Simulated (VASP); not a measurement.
A run of VASP 6.6.1 is set up as follows.

POSCAR

```
HgRu
1.0
    0.0000000000      2.6979270000      2.6979270000
    2.6979270000      0.0000000000      2.6979270000
    2.6979270000      2.6979270000      0.0000000000
Hg Ru
1 1
Direct
    0.0000000000      0.0000000000      0.0000000000
    0.2500000000      0.2500000000      0.2500000000
```

The input INCAR.step1:

```
ALGO = Normal
EDIFF = 1E-5
ENCUT = 550
GGA = PE
GGA_COMPAT = F
ISMEAR = -1
LASPH = T
LCHARG = F
LREAL = F
LWAVE = T
NBANDS = 20
NELM = 120
PREC = Accurate
SIGMA = 0.0464
```

Contents of INCAR.step2:

```
ALGO = Normal
EDIFF = 1E-6
ENCUT = 550
GGA_COMPAT = F
ISIF = 2
ISMEAR = -1
ISTART = 1
LASPH = T
LCHARG = T
LELF = T
LMIXTAU = T
LREAL = F
LVHAR = T
LWAVE = F
METAGGA = R2SCAN
NBANDS = 20
NELM = 120
PREC = Accurate
SIGMA = 0.0464
```

KPOINTS

```
k-points
0
Gamma
  6 6 6
```

Potentials or basis: VASP PAW PBE potentials, release 64 (Hg, Ru_pv).

Run with:

```console
$ cat potpaw_PBE.64/Hg/POTCAR potpaw_PBE.64/Ru_pv/POTCAR > POTCAR
$ cp INCAR.step1 INCAR
$ mpirun -np 1 vasp_std > vasp.out
$ cp INCAR.step2 INCAR
$ mpirun -np 1 vasp_std > vasp.out
```

Predict the pressure.

49.7 GPa.

Estimate the band gap on the k mesh.

zero (bands 13 and 14 overlap by 0.44 eV).

Caveat: the cell stands under pressure; an empty level that is flat over the whole mesh can mark a ghost state of the potentials, or a narrow d or f band; the PAW data sets were made with another functional, which shifts forces and pressure a little; spin-orbit coupling is left out, which moves the levels of the heavy elements.

The r2SCAN single point behind this (2 atoms in its input) needed 70 s (wall time) on one MPI rank of Intel Xeon 8481C. The machine was shared with other jobs.
